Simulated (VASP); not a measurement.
# Zn4HS4 (a cell with a defect) in VASP: single point with LDA

Aim: the single point of Zn4HS4 (a cell with a defect) with LDA.

Everything below comes from runs of VASP 6.6.1. Logs are shortened: lines on timing, memory, paths and dates and some standing lists are left out, and cuts for length are marked.

## (1) The cell of the first run

The cell holds a defect, 9 atoms: a = 3.811 Å, b = 7.622 Å, c = 6.234 Å, α = 90.00°, β = 90.00°, γ = 120.00°.

## (2) Single point, LDA

File INCAR:

```
SYSTEM = Zn4HS4
  PREC = Accurate
  ENCUT = 400
  EDIFF = 1E-6
  ISMEAR = 0
  SIGMA = 0.1
  LREAL = .FALSE.
  LASPH = .TRUE.
  NELM = 120
  ALGO = Normal
  ISIF = 2
  LWAVE = .FALSE.
  LCHARG = .TRUE.
  LELF = .TRUE.
  LVHAR = .TRUE.
  NBANDS = 46
  GGA_COMPAT = .FALSE.
```

File KPOINTS:

```
Automatic mesh
0
G
  3 2 2
  0 0 0
```

File POSCAR:

```
Zn4HS4
1.0
    3.8110000000      0.0000000000      0.0000000000
   -3.8110000000      6.6008460000      0.0000000000
    0.0000000000      0.0000000000      6.2340000000
Zn S H
4 4 1
Direct
    0.3333333333      0.3333333333      0.0000000000
    0.6666666667      0.1666666667      0.5000000000
    0.3333333333      0.8333333333      0.0000000000
    0.6666666667      0.6666666667      0.5000000000
    0.3333333333      0.3333333333      0.3850000000
    0.6666666667      0.1666666667      0.8850000000
    0.3333333333      0.8333333333      0.3850000000
    0.6666666667      0.6666666667      0.8850000000
   -0.0002184759     -0.0831796409      0.1357712544
```

Potentials or basis: VASP PAW LDA potentials, release 64 (Zn, S, H).

On the command line:

```console
cat potpaw_LDA.64/Zn/POTCAR potpaw_LDA.64/S/POTCAR potpaw_LDA.64/H/POTCAR > POTCAR
mpirun -np 1 vasp_std > vasp.out
```

OUTCAR:

```text
SYSTEM = Zn4HS4
   PREC = Accurate
   ENCUT = 400
   EDIFF = 1E-6
   ISMEAR = 0
   LREAL = .FALSE.
   LASPH = .TRUE.
   NELM = 120
   ISIF = 2

 ion  position               nearest neighbor table
   1  0.333  0.333  0.000-   6 2.31   6 2.31   8 2.31   5 2.40
   2  0.667  0.167  0.500-   5 2.31   5 2.31   7 2.31   6 2.40
   3  0.333  0.833  0.000-   9 1.88   8 2.31   8 2.31   6 2.31   7 2.40
   4  0.667  0.667  0.500-   7 2.31   7 2.31   5 2.31   8 2.40
   5  0.333  0.333  0.385-   2 2.31   2 2.31   4 2.31   1 2.40
   6  0.667  0.167  0.885-   1 2.31   1 2.31   3 2.31   2 2.40
   7  0.333  0.833  0.385-   4 2.31   4 2.31   2 2.31   3 2.40
   8  0.667  0.667  0.885-   3 2.31   3 2.31   1 2.31   4 2.40
   9  1.000  0.917  0.136-   3 1.88

  LATTYP: Found a simple orthorhombic cell.
 ALAT       =     3.8110000000
 B/A-ratio  =     1.6357911309
 C/A-ratio  =     1.7320509053

  Lattice vectors:

 A1 = (  -3.8110000000,   0.0000000000,   0.0000000000)
 A2 = (   0.0000000000,   0.0000000000,   6.2340000000)
 A3 = (   0.0000000000,   6.6008460000,   0.0000000000)

Analysis of symmetry for initial positions (statically):
=====================================================================
 Subroutine PRICEL returns:
 Original cell was already a primitive cell.

 Routine SETGRP: Setting up the symmetry group for a
 simple orthorhombic supercell.

 Subroutine GETGRP returns: Found  1 space group operations
 (whereof  1 operations were pure point group operations)
 out of a pool of  8 trial point group operations.

The static configuration has the point symmetry C_1 .

Analysis of symmetry for dynamics (positions and initial velocities):
=====================================================================
 Subroutine PRICEL returns:
 Original cell was already a primitive cell.

 Routine SETGRP: Setting up the symmetry group for a
 simple orthorhombic supercell.

 Subroutine GETGRP returns: Found  1 space group operations
 (whereof  1 operations were pure point group operations)
 out of a pool of  8 trial point group operations.

The dynamic configuration has the point symmetry C_1 .

 Subroutine INISYM returns: Found  1 space group operations
 (whereof  1 operations are pure point group operations),
 and found     1 'primitive' translations

----------------------------------------------------------------------------------------

                                     Primitive cell

  volume of cell :     156.8214

  direct lattice vectors                    reciprocal lattice vectors
     3.811000000  0.000000000  0.000000000     0.262398321  0.151495733  0.000000000
    -3.811000000  6.600846000  0.000000000     0.000000000  0.151495733  0.000000000
     0.000000000  0.000000000  6.234000000     0.000000000  0.000000000  0.160410651

  length of vectors
     3.811000000  7.622000322  6.234000000     0.302991478  0.151495733  0.160410651

  position of ions in fractional coordinates (direct lattice)
     0.333333333  0.333333333  0.000000000
     0.666666667  0.166666667  0.500000000
     0.333333333  0.833333333  0.000000000
     0.666666667  0.666666667  0.500000000
     0.333333333  0.333333333  0.385000000
     0.666666667  0.166666667  0.885000000
     0.333333333  0.833333333  0.385000000
     0.666666667  0.666666667  0.885000000
     0.999781524  0.916820359  0.135771254

  ion indices of the primitive-cell ions
   primitive index   ion index
                 1           1
                 2           2
                 3           3
                 4           4
                 5           5
                 6           6
                 7           7
                 8           8
                 9           9

----------------------------------------------------------------------------------------

 KPOINTS: Automatic mesh

Automatic generation of k-mesh.
 Grid dimensions read from file:
 generate k-points for:    3    2    2

 Generating k-lattice:

  Cartesian coordinates                     Fractional coordinates (reciprocal lattice)
     0.087466107  0.050498578  0.000000000     0.333333333  0.000000000  0.000000000
     0.000000000  0.075747866  0.000000000     0.000000000  0.500000000  0.000000000
     0.000000000  0.000000000  0.080205326     0.000000000  0.000000000  0.500000000

  Length of vectors
     0.100997159  0.075747866  0.080205326

  Shift w.r.t. Gamma in fractional coordinates (k-lattice)
     0.000000000  0.000000000  0.000000000

 -----------------------------------------------------------------------------
|                                                                             |
|           W    W    AA    RRRRR   N    N  II  N    N   GGGG   !!!           |
|           W    W   A  A   R    R  NN   N  II  NN   N  G    G  !!!           |
|           W    W  A    A  R    R  N N  N  II  N N  N  G       !!!           |
|           W WW W  AAAAAA  RRRRR   N  N N  II  N  N N  G  GGG   !            |
|           WW  WW  A    A  R   R   N   NN  II  N   NN  G    G                |
|           W    W  A    A  R    R  N    N  II  N    N   GGGG   !!!           |
|                                                                             |
|     Your reciprocal lattice and k-lattice belong to different lattice       |
|     classes:                                                                |
|                                                                             |
|        The reciprocal lattice is simple orthorhombic,                       |
|        whereas your k-lattice is simple monoclinic.                         |
|                                                                             |
|     Results are often still useful ...                                      |
|                                                                             |
 -----------------------------------------------------------------------------

 WARNING: IBZKPT: internal override: KBLOWUP is changed to .FALSE.
      ... skipping the blow-up phase ...

 Subroutine IBZKPT returns following result:
 ===========================================

 Found      8 irreducible k-points:

 Following reciprocal coordinates:
            Coordinates               Weight
  0.000000  0.000000  0.000000      1.000000
  0.333333  0.000000  0.000000      2.000000
  0.000000  0.500000  0.000000      1.000000
  0.333333  0.500000  0.000000      2.000000
  0.000000  0.000000  0.500000      1.000000
  0.333333  0.000000  0.500000      2.000000
  0.000000  0.500000  0.500000      1.000000
  0.333333  0.500000  0.500000      2.000000
   k-points           NKPTS =      8   k-points in BZ     NKDIM =      8   number of bands    NBANDS=     46
   number of dos      NEDOS =    301   number of ions     NIONS =      9
   total plane-waves  NPLWV =  58800
   dimension x,y,z NGX =    28 NGY =   50 NGZ =   42
   dimension x,y,z NGXF=    56 NGYF=  100 NGZF=   84
   ions per type =               4   4   1
   NGX,Y,Z   is equivalent  to a cutoff of  12.21, 10.91, 11.20 a.u.
   NGXF,Y,Z  is equivalent  to a cutoff of  24.43, 21.81, 22.40 a.u.
 SYSTEM =  Zn4HS4
   PREC   = accura    normal or accurate (medium, high low for compatibility)
   ISTART =      0    job   : 0-new  1-cont  2-samecut
   ICHARG =      2    charge: 1-file 2-atom 10-const
   ISPIN  =      1    spin polarized calculation?
   LNONCOLLINEAR =      F non collinear calculations
   LSORBIT =      F    spin-orbit coupling
   LASPH  =      T    aspherical Exc in radial PAW
   ENCUT  =  400.0 eV  29.40 Ry    5.42 a.u.   6.21 12.43 10.17*2*pi/ulx,y,z
   NELM   =    120;   NELMIN=  2; NELMDL= -5     # of ELM steps
   EDIFF  = 0.1E-05   stopping-criterion for ELM
   LREAL  =      F    real-space projection
   EDIFFG = 0.1E-04   stopping-criterion for IOM
   NSW    =      0    number of steps for IOM
   IBRION =     -1    ionic relax: 0-MD 1-quasi-New 2-CG
   NFREE  =      0    steps in history (QN), initial steepest desc. (CG)
   ISIF   =      2    stress and relaxation
   ISYM   =      2    0-nonsym 1-usesym 2-fastsym
   POTIM  = 0.5000    time-step for ionic-motion
   TEBEG  =    0.0;   TEEND  =   0.0 temperature during run
   PSTRESS=    0.0 pullay stress
   NELECT =      73.0000    total number of electrons
   NUPDOWN=      -1.0000    fix difference up-down
   EMIN   =  10.00;   EMAX   =-10.00  energy-range for DOS
   EFERMI =   0.00;   METHOD = LEGACY
   ISMEAR =     0;   SIGMA  =   0.10  broadening in eV -4-tet -1-fermi 0-gaus
   EFERMI_NEDOS =   21; number of points for ismear=-14 and -15
   IALGO  =     38    algorithm
   IMIX   =      4    mixing-type and parameters
     AMIX     =   0.40;   BMIX     =  1.00
     AMIX_MAG =   1.60;   BMIX_MAG =  1.00
  volume/ion in A,a.u.               =      17.42       117.59
  Fermi-wavevector in a.u.,A,eV,Ry     =   1.268763  2.397615 21.902125  1.609761
  Thomas-Fermi vector in A             =   2.401841
   LORBIT       =      0    0 simple, 1 ext, 2 COOP (PROOUT), +10 PAW based schemes
   GGA     = CA    functional components
   LHFCALC =     F    Hartree Fock is set to
   AEXX    =    0.0000 exact exchange contribution
   IVDW    =     0    specifies the selected vdW correction
   LEPSILON=     F    determine dielectric tensor
   LRPA    =     F    only Hartree local field effects (RPA)
 non-spin polarized calculation
 Gauss-broadening in eV      SIGMA  =   0.10
  energy-cutoff  :      400.00
  volume of cell :      156.82
 maximum number of plane-waves:      2880
 NGX is ok and might be reduce to    28

 number of electron      72.9999899 magnetization

 Free energy of the ion-electron system (eV)
  ---------------------------------------------------
  ext. energy  EPLUGINS =         0.00000000
  ---------------------------------------------------
  free energy    TOTEN  =       -33.60515812 eV

  energy without entropy =      -33.57881721  energy(sigma->0) =      -33.59198766

 E-fermi :   3.2325     XC(G=0): -10.2012

 val. band max:        3.1817303662   @ k =   0.0000   0.5000   0.0000
 cond. band min:       3.2486512325   @ k =   0.3333   0.5000   0.0000
 fundamental gap:      0.0669208663
 Fermi energy:         3.2324792411

 k-point     1 :       0.0000    0.0000    0.0000
  band No.  band energies     occupation
      1     -11.1863      2.00000
      2     -10.2118      2.00000
      3     -10.1345      2.00000
      4      -9.7973      2.00000
      5      -4.7473      2.00000
      6      -4.5588      2.00000
[... 38 lines left out ...]
     45       8.6504      0.00000
     46       9.0103      0.00000

 k-point     2 :       0.3333    0.0000    0.0000
  band No.  band energies     occupation
      1     -10.5284      2.00000
      2     -10.1810      2.00000
      3      -9.8942      2.00000
      4      -9.7546      2.00000
      5      -4.7003      2.00000
      6      -4.4714      2.00000
[... 38 lines left out ...]
     45       8.9138      0.00000
     46       9.0474      0.00000

 k-point     3 :       0.0000    0.5000    0.0000
  band No.  band energies     occupation
      1     -10.8819      2.00000
      2     -10.6377      2.00000
      3     -10.0334      2.00000
      4      -9.8668      2.00000
      5      -4.7998      2.00000
      6      -4.5359      2.00000
[... 38 lines left out ...]
     45       8.6350      0.00000
     46       9.1467      0.00000

 k-point     4 :       0.3333    0.5000    0.0000
  band No.  band energies     occupation
      1     -10.6202      2.00000
      2     -10.0477      2.00000
      3      -9.9043      2.00000
      4      -9.7805      2.00000
      5      -4.7031      2.00000
      6      -4.4369      2.00000
[... 38 lines left out ...]
     45       8.9041      0.00000
     46       9.3425      0.00000

 k-point     5 :       0.0000    0.0000    0.5000
  band No.  band energies     occupation
      1     -10.7951      2.00000
      2     -10.6714      2.00000
      3      -9.9846      2.00000
      4      -9.9539      2.00000
      5      -4.7879      2.00000
      6      -4.5615      2.00000
[... 38 lines left out ...]
     45       8.6067      0.00000
     46       8.6495      0.00000

 k-point     6 :       0.3333    0.0000    0.5000
  band No.  band energies     occupation
      1     -10.2940      2.00000
      2     -10.1762      2.00000
      3      -9.9516      2.00000
      4      -9.9332      2.00000
      5      -4.7502      2.00000
      6      -4.5100      2.00000
[... 38 lines left out ...]
     45       8.4363      0.00000
     46       9.4588      0.00000

 k-point     7 :       0.0000    0.5000    0.5000
  band No.  band energies     occupation
      1     -10.5723      2.00000
      2     -10.4185      2.00000
      3     -10.2650      2.00000
      4     -10.2598      2.00000
      5      -4.8406      2.00000
      6      -4.5351      2.00000
[... 38 lines left out ...]
     45       8.8232      0.00000
     46       9.3964      0.00000

 k-point     8 :       0.3333    0.5000    0.5000
  band No.  band energies     occupation
      1     -10.3482      2.00000
      2     -10.2334      2.00000
      3      -9.8936      2.00000
      4      -9.8734      2.00000
      5      -4.7474      2.00000
      6      -4.4832      2.00000
[... 38 lines left out ...]
     45       8.8137      0.00000
     46       9.1247      0.00000

------------------------ aborting loop because EDIFF is reached ----------------------------------------

  FORCE on cell =-STRESS in cart. coord.  units (eV):
  Direction    XX          YY          ZZ          XY          YZ          ZX
  --------------------------------------------------------------------------------------
  -------------------------------------------------------------------------------------
  Total       -1.2331855     -2.7423098     -3.2052996      0.4325337     -0.0669361      0.4153106
  in kB      -12.5989295    -28.0170076    -32.7471769      4.4190118     -0.6838576      4.2430515
  external PRESSURE =     -24.4543714 kB  Pullay stress =       0.0000000 kB

 VOLUME and BASIS-vectors are now :
 -----------------------------------------------------------------------------
  energy-cutoff  :      400.00
  volume of cell :      156.82
      direct lattice vectors                 reciprocal lattice vectors
     3.811000000  0.000000000  0.000000000     0.262398321  0.151495733  0.000000000
    -3.811000000  6.600846000  0.000000000     0.000000000  0.151495733  0.000000000
     0.000000000  0.000000000  6.234000000     0.000000000  0.000000000  0.160410651

 POSITION                                       TOTAL-FORCE (eV/Angst)
 -----------------------------------------------------------------------------------
      0.00000      2.20028      0.00000         0.002255     -0.183737      0.366082
      1.90550      1.10014      3.11700         0.011169      0.035783      0.350933
     -1.90550      5.50070      0.00000        -0.076342      0.375773      0.471135
      0.00000      4.40056      3.11700         0.025867     -0.052634      0.254829
      0.00000      2.20028      2.40009         0.007014     -0.016346     -0.365029
      1.90550      1.10014      5.51709         0.142039      0.193320     -0.551312
     -1.90550      5.50070      2.40009         0.111224     -0.072207     -0.022741
      0.00000      4.40056      5.51709        -0.221167     -0.326753     -0.539318
      0.31616      6.05179      0.84640        -0.002059      0.046801      0.035421
 -----------------------------------------------------------------------------------
    total drift:                                0.000104     -0.000183      0.000063

  FREE ENERGIE OF THE ION-ELECTRON SYSTEM (eV)
  ---------------------------------------------------
  free  energy   TOTEN  =       -33.6051581183 eV

  energy  without entropy=      -33.5788172064  energy(sigma->0) =      -33.59198766
```

Wall time 50 s (1 thread of Intel Xeon (Emerald Rapids), shared host); peak memory 0.2 GiB.

What came out:

- Free energy: -33.6052 eV
- Pressure: -2.4 GPa
- Largest force: 0.668 eV/Å
- Band gap on the k mesh: zero (an odd number of electrons rules out a gap without spin polarisation)

Forces on the atoms (eV/Å):
```
Zn   0.002 -0.184  0.366
Zn   0.011  0.036  0.351
Zn  -0.076  0.376  0.471
Zn   0.026 -0.053  0.255
S    0.007 -0.016 -0.365
S    0.142  0.193 -0.551
S    0.111 -0.072 -0.023
S   -0.221 -0.327 -0.539
H   -0.002  0.047  0.035
```

Caveat: the k points lie up to 0.57 Å⁻¹ apart, too coarse for converged energies and pressures of a metal; an odd number of electrons without spin polarisation forces a metal; a magnetic or distorted state may lie lower.

The gap in the log of VASP goes by the Fermi energy; the results here count the filled bands.